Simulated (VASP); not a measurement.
# SrO (Fm-3m) in VASP: single point with PBE

Aim: the single point of SrO with PBE.

All numbers are computed with VASP 6.6.1; they aren't measurements. Logs are shortened: lines on timing, memory, paths and dates and some standing lists are left out, and cuts for length are marked.

## Step 1: The cell of the first run

It takes space group Fm-3m (No. 225, cubic). The conventional cell has a = 5.140 Å, b = 5.140 Å, c = 5.140 Å, α = 90.00°, β = 90.00°, γ = 90.00°. Sr (site symmetry m-3m) has 6 O at 2.57 Å within 3.4 Å. O (site symmetry m-3m) has 6 Sr at 2.57 Å within 3.4 Å.

## Step 2: Single point, PBE

The input, INCAR:

```
ALGO     = Normal         # electronic algorithm
EDIFF    = 1E-6           # SCF threshold, eV
ENCUT    = 600            # plane-wave cutoff, eV
GGA      = PE             # functional
GGA_COMPAT= False        
ISIF     = 2              # what is computed and relaxed
ISMEAR   = -4             # smearing method
LASPH    = True           # aspherical terms in the spheres
LCHARG   = True           # write CHGCAR
LELF     = True           # ELF
LREAL    = False          # projectors in reciprocal space
LVHAR    = True         
LWAVE    = False          # write WAVECAR
NBANDS   = 15             # bands
NELM     = 120            # most SCF steps
PREC     = Accurate       # precision mode
SIGMA    = 0.1            # smearing width, eV
```

The input, KPOINTS:

```
k-points
0
Gamma
  10 10 10
```

The input, POSCAR:

```
SrO
1.0
    0.0000000000      2.5697984671      2.5697984671
    2.5697984671      0.0000000000      2.5697984671
    2.5697984671      2.5697984671      0.0000000000
Sr O
1 1
Direct
    0.5000000000      0.5000000000      0.5000000000
    0.0000000000      0.0000000000      0.0000000000
```

Potentials or basis: VASP PAW PBE potentials, release 64 (Sr_sv, O).

Launch:

```console
> cat potpaw_PBE.64/Sr_sv/POTCAR potpaw_PBE.64/O/POTCAR > POTCAR
> mpirun -np 1 vasp_std > vasp.out
```

OUTCAR:

```text
EDIFF = 1E-6
   ENCUT = 600
   GGA = PE
   ISIF = 2
   ISMEAR = -4
   LASPH = True
   LREAL = False
   NELM = 120
   PREC = Accurate

 ion  position               nearest neighbor table
   1  0.500  0.500  0.500-   2 2.57   2 2.57   2 2.57   2 2.57   2 2.57   2 2.57
   2  0.000  0.000  0.000-   1 2.57   1 2.57   1 2.57   1 2.57   1 2.57   1 2.57

  LATTYP: Found a face centered cubic cell.
 ALAT       =     5.1395969342

  Lattice vectors:

 A1 = (   0.0000000000,   2.5697984671,   2.5697984671)
 A2 = (   2.5697984671,   0.0000000000,   2.5697984671)
 A3 = (   2.5697984671,   2.5697984671,   0.0000000000)

Analysis of symmetry for initial positions (statically):
=====================================================================
 Subroutine PRICEL returns:
 Original cell was already a primitive cell.

 Routine SETGRP: Setting up the symmetry group for a
 face centered cubic supercell.

 Subroutine GETGRP returns: Found 48 space group operations
 (whereof 48 operations were pure point group operations)
 out of a pool of 48 trial point group operations.

The static configuration has the point symmetry O_h .

Analysis of symmetry for dynamics (positions and initial velocities):
=====================================================================
 Subroutine PRICEL returns:
 Original cell was already a primitive cell.

 Routine SETGRP: Setting up the symmetry group for a
 face centered cubic supercell.

 Subroutine GETGRP returns: Found 48 space group operations
 (whereof 48 operations were pure point group operations)
 out of a pool of 48 trial point group operations.

The dynamic configuration has the point symmetry O_h .

 Subroutine INISYM returns: Found 48 space group operations
 (whereof 48 operations are pure point group operations),
 and found     1 'primitive' translations

----------------------------------------------------------------------------------------

                                     Primitive cell

  volume of cell :      33.9412

  direct lattice vectors                    reciprocal lattice vectors
     0.000000000  2.569798467  2.569798467    -0.194567787  0.194567787  0.194567787
     2.569798467  0.000000000  2.569798467     0.194567787 -0.194567787  0.194567787
     2.569798467  2.569798467  0.000000000     0.194567787  0.194567787 -0.194567787

  length of vectors
     3.634243845  3.634243845  3.634243845     0.337001292  0.337001292  0.337001292

  position of ions in fractional coordinates (direct lattice)
     0.500000000  0.500000000  0.500000000
     0.000000000  0.000000000  0.000000000

  ion indices of the primitive-cell ions
   primitive index   ion index
                 1           1
                 2           2

----------------------------------------------------------------------------------------

 KPOINTS: k-points

Automatic generation of k-mesh.
 Grid dimensions read from file:
 generate k-points for:   10   10   10

 Generating k-lattice:

  Cartesian coordinates                     Fractional coordinates (reciprocal lattice)
    -0.019456779  0.019456779  0.019456779     0.100000000  0.000000000  0.000000000
     0.019456779 -0.019456779  0.019456779     0.000000000  0.100000000  0.000000000
     0.019456779  0.019456779 -0.019456779     0.000000000  0.000000000  0.100000000

  Length of vectors
     0.033700129  0.033700129  0.033700129

  Shift w.r.t. Gamma in fractional coordinates (k-lattice)
     0.000000000  0.000000000  0.000000000

 TETIRR: Found    148 inequivalent tetrahedra from     6000

 Subroutine IBZKPT returns following result:
 ===========================================

 Found     47 irreducible k-points:

 Following reciprocal coordinates:
            Coordinates               Weight
  0.000000  0.000000  0.000000      1.000000
  0.100000  0.000000  0.000000      8.000000
  0.200000  0.000000  0.000000      8.000000
  0.300000  0.000000  0.000000      8.000000
  0.400000  0.000000  0.000000      8.000000
  0.500000  0.000000  0.000000      4.000000
[... 16 lines left out ...]
  0.300000  0.300000  0.000000      6.000000
  0.400000  0.300000  0.000000     24.000000
 [... further k-points ...]
   k-points           NKPTS =     47   k-points in BZ     NKDIM =     47   number of bands    NBANDS=     15
   number of dos      NEDOS =    301   number of ions     NIONS =      2
   total plane-waves  NPLWV =  27000
   dimension x,y,z NGX =    30 NGY =   30 NGZ =   30
   dimension x,y,z NGXF=    60 NGYF=   60 NGZF=   60
   ions per type =               1   1
   NGX,Y,Z   is equivalent  to a cutoff of  13.72, 13.72, 13.72 a.u.
   NGXF,Y,Z  is equivalent  to a cutoff of  27.45, 27.45, 27.45 a.u.
 SYSTEM =  unknown system
   PREC   = accura    normal or accurate (medium, high low for compatibility)
   ISTART =      0    job   : 0-new  1-cont  2-samecut
   ICHARG =      2    charge: 1-file 2-atom 10-const
   ISPIN  =      1    spin polarized calculation?
   LNONCOLLINEAR =      F non collinear calculations
   LSORBIT =      F    spin-orbit coupling
   LASPH  =      T    aspherical Exc in radial PAW
   ENCUT  =  600.0 eV  44.10 Ry    6.64 a.u.   7.26  7.26  7.26*2*pi/ulx,y,z
   NELM   =    120;   NELMIN=  2; NELMDL= -5     # of ELM steps
   EDIFF  = 0.1E-05   stopping-criterion for ELM
   LREAL  =      F    real-space projection
   EDIFFG = 0.1E-04   stopping-criterion for IOM
   NSW    =      0    number of steps for IOM
   IBRION =     -1    ionic relax: 0-MD 1-quasi-New 2-CG
   NFREE  =      0    steps in history (QN), initial steepest desc. (CG)
   ISIF   =      2    stress and relaxation
   ISYM   =      2    0-nonsym 1-usesym 2-fastsym
   POTIM  = 0.5000    time-step for ionic-motion
   TEBEG  =    0.0;   TEEND  =   0.0 temperature during run
   PSTRESS=    0.0 pullay stress
   NELECT =      16.0000    total number of electrons
   NUPDOWN=      -1.0000    fix difference up-down
   EMIN   =  10.00;   EMAX   =-10.00  energy-range for DOS
   EFERMI =   0.00;   METHOD = LEGACY
   ISMEAR =    -4;   SIGMA  =   0.10  broadening in eV -4-tet -1-fermi 0-gaus
   EFERMI_NEDOS =   21; number of points for ismear=-14 and -15
   IALGO  =     38    algorithm
   IMIX   =      4    mixing-type and parameters
     AMIX     =   0.40;   BMIX     =  1.00
     AMIX_MAG =   1.60;   BMIX_MAG =  1.00
  volume/ion in A,a.u.               =      16.97       114.52
  Fermi-wavevector in a.u.,A,eV,Ry     =   1.274107  2.407712 22.086985  1.623348
  Thomas-Fermi vector in A             =   2.406893
   LORBIT       =      0    0 simple, 1 ext, 2 COOP (PROOUT), +10 PAW based schemes
   GGA     = PE    functional components
   LHFCALC =     F    Hartree Fock is set to
   AEXX    =    0.0000 exact exchange contribution
   IVDW    =     0    specifies the selected vdW correction
   LEPSILON=     F    determine dielectric tensor
   LRPA    =     F    only Hartree local field effects (RPA)
 non-spin polarized calculation
 Fermi weights with tetrahedron method witout Bloechl corrections
  energy-cutoff  :      600.00
  volume of cell :       33.94
 maximum number of plane-waves:      1158
 NGX is ok and might be reduce to    30

 number of electron      15.9999997 magnetization

 Free energy of the ion-electron system (eV)
  ---------------------------------------------------
  ext. energy  EPLUGINS =         0.00000000
  ---------------------------------------------------
  free energy    TOTEN  =       -12.04201779 eV

  energy without entropy =      -12.04201779  energy(sigma->0) =      -12.04201779

 E-fermi :   1.6812     XC(G=0): -10.0328

 val. band max:        1.6686518246   @ k =   0.0000   0.0000   0.0000
 cond. band min:       4.9338725005   @ k =   0.5000   0.5000   0.0000
 fundamental gap:      3.2652206759
 Fermi energy:         1.6811798738

 k-point     1 :       0.0000    0.0000    0.0000
  band No.  band energies     occupation
      1     -30.7145      2.00000
      2     -13.4233      2.00000
      3     -12.3509      2.00000
      4     -12.3509      2.00000
      5     -12.3509      2.00000
      6       1.6687      2.00000
      7       1.6687      2.00000
      8       1.6687      2.00000
      9       5.6628      0.00000
     10       7.8835      0.00000
     11       7.8835      0.00000
     12       7.8835      0.00000
     13      10.0539      0.00000
     14      10.0539      0.00000
     15      14.3889      0.00000

 k-point     2 :       0.1000    0.0000    0.0000
  band No.  band energies     occupation
      1     -30.7014      2.00000
      2     -13.6805      2.00000
      3     -12.3589      2.00000
      4     -12.3589      2.00000
      5     -12.1258      2.00000
      6       1.3622      2.00000
      7       1.5382      2.00000
      8       1.5382      2.00000
      9       6.1272      0.00000
     10       7.7752      0.00000
     11       8.0810      0.00000
     12       8.0810      0.00000
     13      10.3199      0.00000
     14      10.3199      0.00000
     15      15.0469      0.00000

 k-point     3 :       0.2000    0.0000    0.0000
  band No.  band energies     occupation
      1     -30.6671      2.00000
      2     -14.1415      2.00000
      3     -12.3797      2.00000
      4     -12.3797      2.00000
      5     -11.7491      2.00000
      6       0.7214      2.00000
      7       1.2233      2.00000
      8       1.2233      2.00000
      9       7.2151      0.00000
     10       7.6758      0.00000
     11       8.6390      0.00000
     12       8.6390      0.00000
     13      11.0250      0.00000
     14      11.0250      0.00000
     15      16.6124      0.00000
[... 343 lines left out ...]
 k-point    23 :       0.3000    0.3000    0.0000
  band No.  band energies     occupation
      1     -30.5965      2.00000
      2     -14.1666      2.00000
      3     -12.5933      2.00000
      4     -12.5933      2.00000
      5     -12.0095      2.00000
      6       0.4115      2.00000
      7       1.5252      2.00000
      8       1.5252      2.00000
      9       5.6657      0.00000
     10       8.1708      0.00000
     11      10.9118      0.00000
     12      10.9118      0.00000
     13      11.1197      0.00000
     14      12.2564      0.00000
     15      19.3110      0.00000

 k-point    24 :       0.4000    0.3000    0.0000
  band No.  band energies     occupation
      1     -30.5695      2.00000
      2     -14.1737      2.00000
      3     -12.6999      2.00000
      4     -12.6294      2.00000
      5     -12.1266      2.00000
      6       0.6071      2.00000
      7       1.3608      2.00000
      8       1.4368      2.00000
      9       5.6137      0.00000
     10       8.8620      0.00000
     11      11.1848      0.00000
     12      11.3673      0.00000
     13      11.8348      0.00000
     14      12.7128      0.00000
     15      17.1764      0.00000

 [... further k-points ...]

------------------------ aborting loop because EDIFF is reached ----------------------------------------

  FORCE on cell =-STRESS in cart. coord.  units (eV):
  Direction    XX          YY          ZZ          XY          YZ          ZX
  --------------------------------------------------------------------------------------
  -------------------------------------------------------------------------------------
  Total        0.7246944      0.7246944      0.7246944      0.0000000      0.0000000     -0.0000000
  in kB       34.2088349     34.2088349     34.2088349      0.0000000      0.0000000     -0.0000000
  external PRESSURE =      34.2088349 kB  Pullay stress =       0.0000000 kB

 VOLUME and BASIS-vectors are now :
 -----------------------------------------------------------------------------
  energy-cutoff  :      600.00
  volume of cell :       33.94
      direct lattice vectors                 reciprocal lattice vectors
     0.000000000  2.569798467  2.569798467    -0.194567787  0.194567787  0.194567787
     2.569798467  0.000000000  2.569798467     0.194567787 -0.194567787  0.194567787
     2.569798467  2.569798467  0.000000000     0.194567787  0.194567787 -0.194567787

 POSITION                                       TOTAL-FORCE (eV/Angst)
 -----------------------------------------------------------------------------------
      2.56980      2.56980      2.56980         0.000000     -0.000000     -0.000000
      0.00000      0.00000      0.00000        -0.000000      0.000000      0.000000
 -----------------------------------------------------------------------------------
    total drift:                               -0.000000      0.000000      0.000000

  FREE ENERGIE OF THE ION-ELECTRON SYSTEM (eV)
  ---------------------------------------------------
  free  energy   TOTEN  =       -12.0420177949 eV

  energy  without entropy=      -12.0420177949  energy(sigma->0) =      -12.04201779
```

Run time: 28 s. Hardware: 1 thread of Intel Xeon 8481C, shared host; peak memory 0.19 GiB.

What came out:

```yaml
Free_energy: -12.0420 eV
Pressure: 3.4 GPa
Band_gap_on_the_k_mesh: 3.27 eV (least direct gap 3.35 eV)
```

Levels at points of the mesh, in eV from the valence-band top:
```
           k point  band 6  band 7  band 8  band 9  band 10  band 11
(0.00, 0.00, 0.00)    0.00    0.00    0.00    3.99     6.21     6.21
(0.50, 0.00, 0.00)   -2.17   -1.14   -1.14    6.56     8.47     8.86
(0.50, 0.50, 0.00)   -0.43   -0.09   -0.09    3.27     7.82    10.18
```

Caveat: the cell stands under pressure. A k mesh can miss the band edges.
